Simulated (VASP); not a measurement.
# HfGe (CsCl type) (Pm-3m) in VASP: further runs

HfGe (CsCl type) is run at these levels: PBEsol, PBEsol+D4; tasks: single point.

Program: VASP 6.6.1. These are calculated values, not measurements. Logs are shortened: lines on timing, memory, paths and dates and some standing lists are left out, and cuts for length are marked.

### Step 1. The cell of the first run

The structure is cubic, space group Pm-3m (No. 221). The conventional cell has a = 3.252 Å, b = 3.252 Å, c = 3.252 Å, α = 90.00°, β = 90.00°, γ = 90.00°. Within 3.7 Å of Hf (site symmetry m-3m) lie 8 Ge at 2.82 Å and 6 Hf at 3.25 Å. Ge (site symmetry m-3m) has 8 Hf at 2.82 Å and 6 Ge at 3.25 Å within 3.7 Å.

### Step 2. Single point, PBEsol (17.19 Å³/atom)

The input, INCAR:

```
SYSTEM = HfGe
ALGO = Normal ; EDIFF = 1E-6
ENCUT = 500 ; GGA = PS
GGA_COMPAT = .FALSE. ; ISIF = 2
ISMEAR = -1 ; LASPH = .TRUE.
LCHARG = .FALSE. ; LREAL = .FALSE.
LWAVE = .FALSE. ; NBANDS = 19
NELM = 120 ; PREC = Accurate
SIGMA = 0.05
```

The input, KPOINTS:

```
k-points
0
G
  13 13 13
  0 0 0
```

The input, POSCAR:

```
HfGe
1.0
    3.2516851049      0.0000000000      0.0000000000
    0.0000000000      3.2516851049      0.0000000000
    0.0000000000      0.0000000000      3.2516851049
Hf Ge
1 1
Direct
    0.0000000000      0.0000000000      0.0000000000
    0.5000000000      0.5000000000      0.5000000000
```

Potentials or basis: VASP PAW PBE potentials, release 64 (Hf_pv, Ge_d).

On the command line:

```
$ cat potpaw_PBE.64/Hf_pv/POTCAR potpaw_PBE.64/Ge_d/POTCAR > POTCAR
$ mpirun -np 1 vasp_std > vasp.out
```

OUTCAR:

```text
SYSTEM = HfGe
   EDIFF = 1E-6
   ENCUT = 500
   GGA = PS
   ISIF = 2
   ISMEAR = -1
   LASPH = .TRUE.
   LREAL = .FALSE.
   NELM = 120
   PREC = Accurate

 ion  position               nearest neighbor table
   1  0.000  0.000  0.000-   2 2.82   2 2.82   2 2.82   2 2.82   2 2.82   2 2.82   2 2.82   2 2.82

   2  0.500  0.500  0.500-   1 2.82   1 2.82   1 2.82   1 2.82   1 2.82   1 2.82   1 2.82   1 2.82

  LATTYP: Found a simple cubic cell.
 ALAT       =     3.2516851049

  Lattice vectors:

 A1 = (   3.2516851049,   0.0000000000,   0.0000000000)
 A2 = (   0.0000000000,   3.2516851049,   0.0000000000)
 A3 = (   0.0000000000,   0.0000000000,   3.2516851049)

Analysis of symmetry for initial positions (statically):
=====================================================================
 Subroutine PRICEL returns:
 Original cell was already a primitive cell.

 Routine SETGRP: Setting up the symmetry group for a
 simple cubic supercell.

 Subroutine GETGRP returns: Found 48 space group operations
 (whereof 48 operations were pure point group operations)
 out of a pool of 48 trial point group operations.

The static configuration has the point symmetry O_h .

Analysis of symmetry for dynamics (positions and initial velocities):
=====================================================================
 Subroutine PRICEL returns:
 Original cell was already a primitive cell.

 Routine SETGRP: Setting up the symmetry group for a
 simple cubic supercell.

 Subroutine GETGRP returns: Found 48 space group operations
 (whereof 48 operations were pure point group operations)
 out of a pool of 48 trial point group operations.

The dynamic configuration has the point symmetry O_h .

 Subroutine INISYM returns: Found 48 space group operations
 (whereof 48 operations are pure point group operations),
 and found     1 'primitive' translations

----------------------------------------------------------------------------------------

                                     Primitive cell

  volume of cell :      34.3815

  direct lattice vectors                    reciprocal lattice vectors
     3.251685105  0.000000000  0.000000000     0.307532854  0.000000000  0.000000000
     0.000000000  3.251685105  0.000000000     0.000000000  0.307532854  0.000000000
     0.000000000  0.000000000  3.251685105     0.000000000  0.000000000  0.307532854

  length of vectors
     3.251685105  3.251685105  3.251685105     0.307532854  0.307532854  0.307532854

  position of ions in fractional coordinates (direct lattice)
     0.000000000  0.000000000  0.000000000
     0.500000000  0.500000000  0.500000000

  ion indices of the primitive-cell ions
   primitive index   ion index
                 1           1
                 2           2

----------------------------------------------------------------------------------------

 KPOINTS: k-points

Automatic generation of k-mesh.
 Grid dimensions read from file:
 generate k-points for:   13   13   13

 Generating k-lattice:

  Cartesian coordinates                     Fractional coordinates (reciprocal lattice)
     0.023656373  0.000000000  0.000000000     0.076923077  0.000000000  0.000000000
     0.000000000  0.023656373  0.000000000     0.000000000  0.076923077  0.000000000
     0.000000000  0.000000000  0.023656373     0.000000000  0.000000000  0.076923077

  Length of vectors
     0.023656373  0.023656373  0.023656373

  Shift w.r.t. Gamma in fractional coordinates (k-lattice)
     0.000000000  0.000000000  0.000000000

 Subroutine IBZKPT returns following result:
 ===========================================

 Found     84 irreducible k-points:

 Following reciprocal coordinates:
            Coordinates               Weight
  0.000000  0.000000  0.000000      1.000000
  0.076923  0.000000  0.000000      6.000000
  0.153846  0.000000  0.000000      6.000000
  0.230769  0.000000  0.000000      6.000000
  0.307692  0.000000  0.000000      6.000000
  0.384615  0.000000  0.000000      6.000000
[... 16 lines left out ...]
  0.307692  0.307692  0.000000     12.000000
  0.384615  0.307692  0.000000     24.000000
 [... further k-points ...]
   k-points           NKPTS =     84   k-points in BZ     NKDIM =     84   number of bands    NBANDS=     19
   number of dos      NEDOS =    301   number of ions     NIONS =      2
   total plane-waves  NPLWV =  13824
   dimension x,y,z NGX =    24 NGY =   24 NGZ =   24
   dimension x,y,z NGXF=    48 NGYF=   48 NGZF=   48
   ions per type =               1   1
   NGX,Y,Z   is equivalent  to a cutoff of  12.27, 12.27, 12.27 a.u.
   NGXF,Y,Z  is equivalent  to a cutoff of  24.54, 24.54, 24.54 a.u.
 SYSTEM =  HfGe
   PREC   = accura    normal or accurate (medium, high low for compatibility)
   ISTART =      0    job   : 0-new  1-cont  2-samecut
   ICHARG =      2    charge: 1-file 2-atom 10-const
   ISPIN  =      1    spin polarized calculation?
   LNONCOLLINEAR =      F non collinear calculations
   LSORBIT =      F    spin-orbit coupling
   LASPH  =      T    aspherical Exc in radial PAW
   ENCUT  =  500.0 eV  36.75 Ry    6.06 a.u.   5.93  5.93  5.93*2*pi/ulx,y,z
   NELM   =    120;   NELMIN=  2; NELMDL= -5     # of ELM steps
   EDIFF  = 0.1E-05   stopping-criterion for ELM
   LREAL  =      F    real-space projection
   EDIFFG = 0.1E-04   stopping-criterion for IOM
   NSW    =      0    number of steps for IOM
   IBRION =     -1    ionic relax: 0-MD 1-quasi-New 2-CG
   NFREE  =      0    steps in history (QN), initial steepest desc. (CG)
   ISIF   =      2    stress and relaxation
   ISYM   =      2    0-nonsym 1-usesym 2-fastsym
   POTIM  = 0.5000    time-step for ionic-motion
   TEBEG  =    0.0;   TEEND  =   0.0 temperature during run
   PSTRESS=    0.0 pullay stress
   NELECT =      24.0000    total number of electrons
   NUPDOWN=      -1.0000    fix difference up-down
   EMIN   =  10.00;   EMAX   =-10.00  energy-range for DOS
   EFERMI =   0.00;   METHOD = LEGACY
   ISMEAR =    -1;   SIGMA  =   0.05  broadening in eV -4-tet -1-fermi 0-gaus
   EFERMI_NEDOS =   21; number of points for ismear=-14 and -15
   IALGO  =     38    algorithm
   IMIX   =      4    mixing-type and parameters
     AMIX     =   0.40;   BMIX     =  1.00
     AMIX_MAG =   1.60;   BMIX_MAG =  1.00
  volume/ion in A,a.u.               =      17.19       116.01
  Fermi-wavevector in a.u.,A,eV,Ry     =   1.452235  2.744325 28.694485  2.108985
  Thomas-Fermi vector in A             =   2.569640
   LORBIT       =      0    0 simple, 1 ext, 2 COOP (PROOUT), +10 PAW based schemes
   GGA     = PS    functional components
   LHFCALC =     F    Hartree Fock is set to
   AEXX    =    0.0000 exact exchange contribution
   IVDW    =     0    specifies the selected vdW correction
   LEPSILON=     F    determine dielectric tensor
   LRPA    =     F    only Hartree local field effects (RPA)
 non-spin polarized calculation
  energy-cutoff  :      500.00
  volume of cell :       34.38
 maximum number of plane-waves:       895
 NGX is ok and might be reduce to    24

 number of electron      23.9999973 magnetization

 Free energy of the ion-electron system (eV)
  ---------------------------------------------------
  ext. energy  EPLUGINS =         0.00000000
  ---------------------------------------------------
  free energy    TOTEN  =       -16.09493010 eV

  energy without entropy =      -16.07530985  energy(sigma->0) =      -16.08511997

 E-fermi :   7.1436     XC(G=0): -12.3190

 val. band max:        7.1415902282   @ k =   0.1538   0.0769   0.0769
 cond. band min:       7.1443390557   @ k =   0.1538   0.1538   0.0000
 fundamental gap:      0.0027488276
 Fermi energy:         7.1435621288

 k-point     1 :       0.0000    0.0000    0.0000
  band No.  band energies     occupation
      1     -23.1412      2.00000
      2     -23.1412      2.00000
      3     -23.1412      2.00000
      4     -16.9653      2.00000
      5     -16.9653      2.00000
      6     -16.9393      2.00000
[... 11 lines left out ...]
     18      13.5019      0.00000
     19      19.2862      0.00000

 k-point     2 :       0.0769    0.0000    0.0000
  band No.  band energies     occupation
      1     -23.1644      2.00000
      2     -23.1395      2.00000
      3     -23.1395      2.00000
      4     -16.9650      2.00000
      5     -16.9622      2.00000
      6     -16.9393      2.00000
[... 11 lines left out ...]
     18      14.0130      0.00000
     19      18.6280      0.00000

 k-point     3 :       0.1538    0.0000    0.0000
  band No.  band energies     occupation
      1     -23.2279      2.00000
      2     -23.1348      2.00000
      3     -23.1348      2.00000
      4     -16.9643      2.00000
      5     -16.9537      2.00000
      6     -16.9393      2.00000
[... 11 lines left out ...]
     18      14.9928      0.00000
     19      17.3859      0.00000

 k-point     4 :       0.2308    0.0000    0.0000
  band No.  band energies     occupation
      1     -23.3162      2.00000
      2     -23.1282      2.00000
      3     -23.1282      2.00000
      4     -16.9633      2.00000
      5     -16.9418      2.00000
      6     -16.9393      2.00000
[... 11 lines left out ...]
     18      15.8059      0.00000
     19      16.1408      0.00000

 k-point     5 :       0.3077    0.0000    0.0000
  band No.  band energies     occupation
      1     -23.4082      2.00000
      2     -23.1211      2.00000
      3     -23.1211      2.00000
      4     -16.9622      2.00000
      5     -16.9393      2.00000
      6     -16.9393      2.00000
[... 11 lines left out ...]
     18      15.0734      0.00000
     19      16.2596      0.00000
[... 334 lines left out ...]
      2     -23.2757      2.00000
      3     -23.0981      2.00000
      4     -16.9534      2.00000
      5     -16.9481      2.00000
      6     -16.9478      2.00000
[... 11 lines left out ...]
     18      15.0981      0.00000
     19      16.9299      0.00000

 k-point    22 :       0.4615    0.2308    0.0000
  band No.  band energies     occupation
      1     -23.4970      2.00000
      2     -23.2707      2.00000
      3     -23.0943      2.00000
      4     -16.9549      2.00000
      5     -16.9478      2.00000
      6     -16.9467      2.00000
[... 11 lines left out ...]
     18      14.5017      0.00000
     19      16.0588      0.00000

 k-point    23 :       0.3077    0.3077    0.0000
  band No.  band energies     occupation
      1     -23.3797      2.00000
      2     -23.3632      2.00000
      3     -23.0961      2.00000
      4     -16.9560      2.00000
      5     -16.9501      2.00000
      6     -16.9455      2.00000
[... 11 lines left out ...]
     18      15.1230      0.00000
     19      18.2921      0.00000

 k-point    24 :       0.3846    0.3077    0.0000
  band No.  band energies     occupation
      1     -23.4426      2.00000
      2     -23.3603      2.00000
      3     -23.0889      2.00000
      4     -16.9605      2.00000
      5     -16.9511      2.00000
      6     -16.9453      2.00000
[... 11 lines left out ...]
     18      14.3830      0.00000
     19      17.8013      0.00000

 [... further k-points ...]
[... 5 lines left out ...]
  --------------------------------------------------------------------------------------
  -------------------------------------------------------------------------------------
  Total        1.5109145      1.5109145      1.5109145      0.0000000      0.0000000     -0.0000000
  in kB       70.4084890     70.4084890     70.4084890      0.0000000      0.0000000     -0.0000000
  external PRESSURE =      70.4084890 kB  Pullay stress =       0.0000000 kB

 VOLUME and BASIS-vectors are now :
 -----------------------------------------------------------------------------
  energy-cutoff  :      500.00
  volume of cell :       34.38
      direct lattice vectors                 reciprocal lattice vectors
     3.251685105  0.000000000  0.000000000     0.307532854  0.000000000  0.000000000
     0.000000000  3.251685105  0.000000000     0.000000000  0.307532854  0.000000000
     0.000000000  0.000000000  3.251685105     0.000000000  0.000000000  0.307532854

 POSITION                                       TOTAL-FORCE (eV/Angst)
 -----------------------------------------------------------------------------------
      0.00000      0.00000      0.00000         0.000000      0.000000      0.000000
      1.62584      1.62584      1.62584         0.000000      0.000000      0.000000
 -----------------------------------------------------------------------------------
    total drift:                                0.000000      0.000000     -0.000000

  FREE ENERGIE OF THE ION-ELECTRON SYSTEM (eV)
  ---------------------------------------------------
  free  energy   TOTEN  =       -16.0949300981 eV

  energy  without entropy=      -16.0753098487  energy(sigma->0) =      -16.08511997
```

Wall time 20 s (1 thread of Intel Xeon 8259CL, shared host); peak memory 0.18 GiB.

Results:

```yaml
Free_energy: -16.0949 eV
Pressure: 7.0 GPa
Band_gap_on_the_k_mesh: zero (bands 12 and 13 overlap by 2.64 eV)
```

Levels at points of the mesh, in eV from the Fermi level:
```tsv
k point	band 9	band 10	band 11	band 12	band 13	band 14	band 15	band 16
(0.00, 0.00, 0.00)	-12.04	-1.72	-1.72	2.14	2.14	2.14	3.96	3.96
```

Caveat: the cell stands under pressure; the PAW data sets were made with another functional, which shifts forces and pressure a little; spin-orbit coupling is left out, which moves the levels of the heavy elements.

[end of part 1 of 2]

The gap in the log of VASP goes by the Fermi energy; the results here count the filled bands.